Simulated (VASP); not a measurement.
Wanted: the native input for a VASP 6.6.1 run.

| Quantity | Value |
| --- | --- |
| Task | single point |
| Functional | LDA |
| Potentials or basis | VASP PAW LDA potentials, release 64 (Mo_sv, N) |
| Cutoff | 600 eV |
| k mesh | 18 × 18 × 18 |
| Occupations | gaussian, width 0.1 eV |
| Spin | no spin polarisation |
| Dipole correction | no |
| Further INCAR settings | ALGO = Normal; EDIFF = 1e-06; NBANDS = 24 |

The structure of Mo2N lies in POSCAR:

```
Mo2N
1.0
    1.4296491019      0.8254082938      4.8963208734
   -1.4296491019      0.8254082938      4.8963208734
    0.0000000000     -1.6508165876      4.8963208734
Mo N
2 1
Direct
    0.2432790841      0.2432790841      0.2432790841
    0.7567209159      0.7567209159      0.7567209159
    0.0000000000      0.0000000000      0.0000000000
```

One way to write it, as run:

INCAR

```
SYSTEM = Mo2N
ALGO = Normal
EDIFF = 1E-6
ENCUT = 600
GGA = CA
GGA_COMPAT = .False.
ISIF = 2
ISMEAR = 0
LASPH = .True.
LCHARG = .False.
LREAL = .False.
LWAVE = .False.
NBANDS = 24
NELM = 120
PREC = Accurate
SIGMA = 0.1
```

KPOINTS

```
k-points
0
Gamma
  18 18 18
  0 0 0
```

Potentials or basis: VASP PAW LDA potentials, release 64 (Mo_sv, N).

Launch:

```sh
$ cat potpaw_LDA.64/Mo_sv/POTCAR potpaw_LDA.64/N/POTCAR > POTCAR
$ mpirun -np 1 vasp_std > vasp.out
```

Results of the run:

```yaml
Pressure: 1.4 GPa
Largest_force: 0.038 eV/Å
Band_gap_on_the_k_mesh: zero (an odd number of electrons rules out a gap without spin polarisation)
```

It took 22 min on 1 thread of Oxide Virtual Turin-like Processor, with other jobs on the host, peak memory 0.57 GiB.
